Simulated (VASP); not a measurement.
# Ni (Fm-3m) in VASP: single point with PBE

Aim: the single point of Ni with PBE.

Everything below comes from runs of VASP 6.6.1. Logs are shortened: lines on timing, memory, paths and dates and some standing lists are left out, and cuts for length are marked.

**1. The cell of the first run**

It takes space group Fm-3m (No. 225, cubic). The conventional cell has a = 3.545 Å, b = 3.545 Å, c = 3.545 Å, α = 90.00°, β = 90.00°, γ = 90.00°. Ni (site symmetry m-3m) has 12 Ni at 2.51 Å within 3.3 Å.

**2. Single point, PBE, collinear spin, ferromagnetic start**

File INCAR:

```
ALGO     = Normal         # electronic algorithm
EDIFF    = 1E-6           # SCF threshold, eV
ENCUT    = 600            # plane-wave cutoff, eV
GGA      = PE             # functional
GGA_COMPAT= F            
ISIF     = 2              # what is computed and relaxed
ISMEAR   = -1             # smearing method
ISPIN    = 2              # spin polarisation
LASPH    = T              # aspherical terms in the spheres
LCHARG   = F              # write CHGCAR
LMAXMIX  = 4              # l up to which the mixer works
LORBIT   = 11             # projections on sites
LREAL    = F              # projectors in reciprocal space
LWAVE    = F              # write WAVECAR
MAGMOM   = 2              # initial moments
NBANDS   = 15             # bands
NELM     = 200            # most SCF steps
PREC     = Accurate       # precision mode
SIGMA    = 0.1            # smearing width, eV
```

File KPOINTS:

```
k-points
0
Gamma
  12 12 12
```

File POSCAR:

```
Ni
1.0
    0.0000000000      1.7724000000      1.7724000000
    1.7724000000      0.0000000000      1.7724000000
    1.7724000000      1.7724000000      0.0000000000
Ni
1
Direct
    0.0000000000      0.0000000000      0.0000000000
```

Potentials or basis: VASP PAW PBE potentials, release 64 (Ni).

On the command line:

```
> cat potpaw_PBE.64/Ni/POTCAR > POTCAR
> mpirun -np 1 vasp_std > vasp.out
```

OUTCAR:

```text
EDIFF = 1E-6
   ENCUT = 600
   GGA = PE
   ISIF = 2
   ISMEAR = -1
   ISPIN = 2
   LASPH = T
   LORBIT = 11
   LREAL = F
   NELM = 200
   PREC = Accurate

 ion  position               nearest neighbor table
   1  0.000  0.000  0.000-

  LATTYP: Found a face centered cubic cell.
 ALAT       =     3.5448000000

  Lattice vectors:

 A1 = (   0.0000000000,   1.7724000000,   1.7724000000)
 A2 = (   1.7724000000,   0.0000000000,   1.7724000000)
 A3 = (   1.7724000000,   1.7724000000,   0.0000000000)

Analysis of symmetry for initial positions (statically):
=====================================================================
 Subroutine PRICEL returns:
 Original cell was already a primitive cell.

 Routine SETGRP: Setting up the symmetry group for a
 face centered cubic supercell.

 Subroutine GETGRP returns: Found 48 space group operations
 (whereof 48 operations were pure point group operations)
 out of a pool of 48 trial point group operations.

The static configuration has the point symmetry O_h .

Analysis of symmetry for dynamics (positions and initial velocities):
=====================================================================
 Subroutine PRICEL returns:
 Original cell was already a primitive cell.

 Routine SETGRP: Setting up the symmetry group for a
 face centered cubic supercell.

 Subroutine GETGRP returns: Found 48 space group operations
 (whereof 48 operations were pure point group operations)
 out of a pool of 48 trial point group operations.

The dynamic configuration has the point symmetry O_h .

Analysis of structural, dynamic, and magnetic symmetry:
=====================================================================
 Subroutine PRICEL returns:
 Original cell was already a primitive cell.

 Routine SETGRP: Setting up the symmetry group for a
 face centered cubic supercell.

 Subroutine GETGRP returns: Found 48 space group operations
 (whereof 48 operations were pure point group operations)
 out of a pool of 48 trial point group operations.

The overall configuration has the point symmetry O_h .

 Subroutine INISYM returns: Found 48 space group operations
 (whereof 48 operations are pure point group operations),
 and found     1 'primitive' translations

----------------------------------------------------------------------------------------

                                     Primitive cell

  volume of cell :      11.1356

  direct lattice vectors                    reciprocal lattice vectors
     0.000000000  1.772400000  1.772400000    -0.282103363  0.282103363  0.282103363
     1.772400000  0.000000000  1.772400000     0.282103363 -0.282103363  0.282103363
     1.772400000  1.772400000  0.000000000     0.282103363  0.282103363 -0.282103363

  length of vectors
     2.506552118  2.506552118  2.506552118     0.488617357  0.488617357  0.488617357

  position of ions in fractional coordinates (direct lattice)
     0.000000000  0.000000000  0.000000000

  ion indices of the primitive-cell ions
   primitive index   ion index
                 1           1

----------------------------------------------------------------------------------------

 KPOINTS: k-points

Automatic generation of k-mesh.
 Grid dimensions read from file:
 generate k-points for:   12   12   12

 Generating k-lattice:

  Cartesian coordinates                     Fractional coordinates (reciprocal lattice)
    -0.023508614  0.023508614  0.023508614     0.083333333  0.000000000  0.000000000
     0.023508614 -0.023508614  0.023508614     0.000000000  0.083333333  0.000000000
     0.023508614  0.023508614 -0.023508614     0.000000000  0.000000000  0.083333333

  Length of vectors
     0.040718113  0.040718113  0.040718113

  Shift w.r.t. Gamma in fractional coordinates (k-lattice)
     0.000000000  0.000000000  0.000000000

 Subroutine IBZKPT returns following result:
 ===========================================

 Found     72 irreducible k-points:

 Following reciprocal coordinates:
            Coordinates               Weight
  0.000000  0.000000  0.000000      1.000000
  0.083333  0.000000  0.000000      8.000000
  0.166667  0.000000  0.000000      8.000000
  0.250000  0.000000  0.000000      8.000000
  0.333333  0.000000  0.000000      8.000000
  0.416667  0.000000  0.000000      8.000000
[... 16 lines left out ...]
  0.500000  0.166667  0.000000     24.000000
 -0.416667  0.166667  0.000000     24.000000
 [... further k-points ...]
   k-points           NKPTS =     72   k-points in BZ     NKDIM =     72   number of bands    NBANDS=     15
   number of dos      NEDOS =    301   number of ions     NIONS =      1
   total plane-waves  NPLWV =   8000
   dimension x,y,z NGX =    20 NGY =   20 NGZ =   20
   dimension x,y,z NGXF=    40 NGYF=   40 NGZF=   40
   ions per type =               1
   NGX,Y,Z   is equivalent  to a cutoff of  13.26, 13.26, 13.26 a.u.
   NGXF,Y,Z  is equivalent  to a cutoff of  26.53, 26.53, 26.53 a.u.
 SYSTEM =  unknown system
   PREC   = accura    normal or accurate (medium, high low for compatibility)
   ISTART =      0    job   : 0-new  1-cont  2-samecut
   ICHARG =      2    charge: 1-file 2-atom 10-const
   ISPIN  =      2    spin polarized calculation?
   LNONCOLLINEAR =      F non collinear calculations
   LSORBIT =      F    spin-orbit coupling
   LASPH  =      T    aspherical Exc in radial PAW
   ENCUT  =  600.0 eV  44.10 Ry    6.64 a.u.   5.01  5.01  5.01*2*pi/ulx,y,z
   NELM   =    200;   NELMIN=  2; NELMDL= -5     # of ELM steps
   EDIFF  = 0.1E-05   stopping-criterion for ELM
   LREAL  =      F    real-space projection
   EDIFFG = 0.1E-04   stopping-criterion for IOM
   NSW    =      0    number of steps for IOM
   IBRION =     -1    ionic relax: 0-MD 1-quasi-New 2-CG
   NFREE  =      0    steps in history (QN), initial steepest desc. (CG)
   ISIF   =      2    stress and relaxation
   ISYM   =      2    0-nonsym 1-usesym 2-fastsym
   POTIM  = 0.5000    time-step for ionic-motion
   TEBEG  =    0.0;   TEEND  =   0.0 temperature during run
   PSTRESS=    0.0 pullay stress
   NELECT =      10.0000    total number of electrons
   NUPDOWN=      -1.0000    fix difference up-down
   EMIN   =  10.00;   EMAX   =-10.00  energy-range for DOS
   EFERMI =   0.00;   METHOD = LEGACY
   ISMEAR =    -1;   SIGMA  =   0.10  broadening in eV -4-tet -1-fermi 0-gaus
   EFERMI_NEDOS =   21; number of points for ismear=-14 and -15
   IALGO  =     38    algorithm
   IMIX   =      4    mixing-type and parameters
     AMIX     =   0.40;   BMIX     =  1.00
     AMIX_MAG =   1.60;   BMIX_MAG =  1.00
  volume/ion in A,a.u.               =      11.14        75.15
  Fermi-wavevector in a.u.,A,eV,Ry     =   1.579440  2.984709 33.941505  2.494630
  Thomas-Fermi vector in A             =   2.679819
   LORBIT       =     11    0 simple, 1 ext, 2 COOP (PROOUT), +10 PAW based schemes
   GGA     = PE    functional components
   LHFCALC =     F    Hartree Fock is set to
   AEXX    =    0.0000 exact exchange contribution
   IVDW    =     0    specifies the selected vdW correction
   LEPSILON=     F    determine dielectric tensor
   LRPA    =     F    only Hartree local field effects (RPA)
 spin polarized calculation
  energy-cutoff  :      600.00
  volume of cell :       11.14
 maximum number of plane-waves:       388
   NGX =  9   NGY =  9   NGZ =  9

 number of electron      10.0000009 magnetization       0.6406670

 Free energy of the ion-electron system (eV)
  ---------------------------------------------------
  ext. energy  EPLUGINS =         0.00000000
  ---------------------------------------------------
  free energy    TOTEN  =        -5.49466215 eV

  energy without entropy =       -5.43886590  energy(sigma->0) =       -5.46676403

 E-fermi :   9.0367     XC(G=0): -13.1193

 val. band max:        9.0331103120   @ k =  -0.1667   0.1667   0.0000
 cond. band min:       9.0586657746   @ k =   0.5000   0.1667   0.0833
 fundamental gap:      0.0255554626
 Fermi energy:         9.0366968349

 spin component 1

 k-point     1 :       0.0000    0.0000    0.0000
  band No.  band energies     occupation
      1       0.2010      1.00000
      2       6.6737      1.00000
      3       6.6737      1.00000
      4       6.6737      1.00000
      5       7.7971      1.00000
      6       7.7971      1.00000
      7      32.5796      0.00000
      8      36.2524      0.00000
      9      36.2524      0.00000
     10      36.2524      0.00000
     11      39.1227      0.00000
     12      39.1227      0.00000
     13      39.1227      0.00000
     14      42.1398      0.00000
     15      48.1790      0.00000
[... 397 lines left out ...]
 k-point    24 :      -0.4167    0.1667    0.0000
  band No.  band energies     occupation
      1       4.8782      1.00000
      2       6.3036      1.00000
      3       6.8778      1.00000
      4       7.0482      1.00000
      5       8.3040      0.99934
      6      11.1916      0.00000
      7      15.0490      0.00000
      8      25.5392      0.00000
      9      30.2233      0.00000
     10      31.4805      0.00000
     11      40.4994      0.00000
     12      41.0178      0.00000
     13      47.8076      0.00000
     14      50.4890      0.00000
     15      51.6808      0.00000

 [... further k-points ...]

 spin component 2

 k-point     1 :       0.0000    0.0000    0.0000
  band No.  band energies     occupation
      1       0.1666      1.00000
      2       7.4300      1.00000
      3       7.4300      1.00000
      4       7.4300      1.00000
      5       8.4144      0.99802
      6       8.4144      0.99802
      7      32.4107      0.00000
      8      36.2431      0.00000
      9      36.2431      0.00000
     10      36.2431      0.00000
     11      39.2211      0.00000
     12      39.2211      0.00000
     13      39.2211      0.00000
     14      42.0114      0.00000
     15      48.3673      0.00000
[... 397 lines left out ...]
 k-point    24 :      -0.4167    0.1667    0.0000
  band No.  band energies     occupation
      1       5.3452      1.00000
      2       6.7816      1.00000
      3       7.4245      1.00000
      4       7.6841      1.00000
      5       9.0829      0.38651
      6      11.5084      0.00000
      7      15.4010      0.00000
      8      25.6127      0.00000
      9      30.3002      0.00000
     10      31.4788      0.00000
     11      40.5405      0.00000
     12      40.9913      0.00000
     13      47.8982      0.00000
     14      50.6071      0.00000
     15      51.7644      0.00000

 [... further k-points ...]

------------------------ aborting loop because EDIFF is reached ----------------------------------------

  FORCE on cell =-STRESS in cart. coord.  units (eV):
  Direction    XX          YY          ZZ          XY          YZ          ZX
  --------------------------------------------------------------------------------------
  -------------------------------------------------------------------------------------
  Total       -0.2596564     -0.2596564     -0.2596564      0.0000000      0.0000000     -0.0000000
  in kB      -37.3589266    -37.3589266    -37.3589266      0.0000000      0.0000000     -0.0000000
  external PRESSURE =     -37.3589266 kB  Pullay stress =       0.0000000 kB

 VOLUME and BASIS-vectors are now :
 -----------------------------------------------------------------------------
  energy-cutoff  :      600.00
  volume of cell :       11.14
      direct lattice vectors                 reciprocal lattice vectors
     0.000000000  1.772400000  1.772400000    -0.282103363  0.282103363  0.282103363
     1.772400000  0.000000000  1.772400000     0.282103363 -0.282103363  0.282103363
     1.772400000  1.772400000  0.000000000     0.282103363  0.282103363 -0.282103363

 POSITION                                       TOTAL-FORCE (eV/Angst)
 -----------------------------------------------------------------------------------
      0.00000      0.00000      0.00000         0.000000      0.000000     -0.000000
 -----------------------------------------------------------------------------------
    total drift:                                0.000000      0.000000      0.000000

  FREE ENERGIE OF THE ION-ELECTRON SYSTEM (eV)
  ---------------------------------------------------
  free  energy   TOTEN  =        -5.4946621534 eV

  energy  without entropy=       -5.4388659034  energy(sigma->0) =       -5.46676403

 total charge

# of ion       s       p       d       tot
------------------------------------------
    1        0.488   0.478   8.303   9.269

 magnetization (x)

# of ion       s       p       d       tot
------------------------------------------
    1       -0.006  -0.024   0.685   0.654
```

Wall time 23 s (1 thread of Intel Xeon 8481C, shared host); peak memory 0.14 GiB.

Results:

- Free energy: -5.4947 eV
- Pressure: -3.7 GPa
- Net moment: 0.64 μB per cell
- Site moments: Ni +0.65 μB
- Valence electrons inside the program's atomic spheres: Ni 9.27

Levels at points of the mesh, in eV from the Fermi level:
Spin up:
| k point | band 2 | band 3 | band 4 | band 5 | band 6 | band 7 | band 8 | band 9 |
| --- | --- | --- | --- | --- | --- | --- | --- | --- |
| (0.00, 0.00, 0.00) | -2.36 | -2.36 | -2.36 | -1.24 | -1.24 | 23.54 | 27.22 | 27.22 |
| (0.50, 0.00, 0.00) | -2.35 | -2.35 | -0.60 | -0.60 | -0.24 | 5.51 | 22.04 | 24.28 |
| (0.50, 0.50, 0.00) | -4.06 | -0.56 | -0.47 | -0.47 | 2.45 | 9.02 | 14.62 | 14.62 |
Spin down:
```
           k point  band 1  band 2  band 3  band 4  band 5  band 6  band 7  band 8
(0.00, 0.00, 0.00)   -8.87   -1.61   -1.61   -1.61   -0.62   -0.62   23.37   27.21
(0.50, 0.00, 0.00)   -4.26   -1.71   -1.71   -0.30    0.17    0.17    5.94   21.89
(0.50, 0.50, 0.00)   -4.14   -3.44    0.09    0.39    0.39    2.41    9.27   14.63
```

Caveat: the cell stands under tension.
